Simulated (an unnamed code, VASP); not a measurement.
IrSe in VASP and in the unnamed code

File INCAR:

```
PREC = Accurate ; ENCUT = 520
EDIFF = 1E-7 ; ISMEAR = 0
SIGMA = 0.05 ; LREAL = F
LASPH = T ; NELM = 100
ALGO = Normal ; ISIF = 2
LWAVE = F ; LCHARG = F
GGA = PE ; NBANDS = 14
```

KPOINTS

```
regular mesh
0
Gamma
  10 10 10
```

The input POSCAR:

```
IrSe
1.0
    0.0143280510      2.7866991169      2.7634306628
    2.7924215499     -0.0034818778      2.7812405915
    2.7871173081      2.7992048038      0.0018223640
Ir Se
1 1
Direct
   -0.0255567685      0.0167402291      0.0017717762
    0.2755567685      0.2332597709      0.2482282238
```

Input for the unnamed code:

```yaml
crystal:
  lattice:
    - [0.014328051, 2.7866991169, 2.7634306628]
    - [2.7924215499, -0.0034818778, 2.7812405915]
    - [2.7871173081, 2.7992048038, 0.001822364]
  atoms:
    - { symbol: Ir, position: [-0.0255567685, 0.0167402291, 0.0017717762] }
    - { symbol: Se, position: [0.2755567685, 0.2332597709, 0.2482282238] }
basis:
  ecutwfc: 420
  ecutrho_ratio: 4
kpoints:
  mp_grid: { grid: [10, 10, 10] }
hamiltonian:
  xc: pbe
scf:
  occupations: { method: gaussian, width: 0.05 }
output:
  forces: true
  stress: true
  eigenvalues: true
```

Change from the starting cell: all atoms moved at random (sigma 0.06 Å), cell strained at random (1 %).

Alike in both runs: task single point; functional PBE; k mesh 10 × 10 × 10; occupations gaussian, width 0.05 eV; no spin polarisation.

```csv
,VASP,unnamed code
version,VASP 6.6.1,unnamed code
potentials or method,"VASP PAW PBE potentials, release 64 (Ir, Se), cutoff 520 eV","scalar-relativistic, plane waves, PAW"
valence electrons in the cell,15,33
```

```tsv
	VASP	unnamed code	unnamed code less VASP
gap on the k mesh at the Fermi level (eV)	none	none	-
pressure (GPa)	3.4	2.9	-0.44
traceless stress, the component that is largest in VASP (GPa)	-7.75	-7.42	+0.334
rms of the force components (eV/Å)	1.539	1.486	-0.0536
```

Atom by atom the forces differ by 0.054 eV/Å (rms over components). A gap of «none» marks a metal or a gap that the smearing closes. The functional is the same, so the differences come from potentials, cutoffs and numerics. VASP's potentials hold 15 valence electrons a cell and the unnamed code's 33, so a difference there can come from the potentials and not from the codes.

Neither program's run includes spin-orbit coupling.

Run times:

- unnamed code: 16 s of wall time on 2 threads of an Arm Neoverse V2, started by `dft run input.yaml --threads 2 --pin off --max-ram 2662MiB --backend cpu --events-out ev --progress --plain --runs-dir out`.

Each run was timed once on a shared host, so it is rough. A run may also have computed things that aren't shown. The unnamed code was a development build. These times show the scale of the cost.
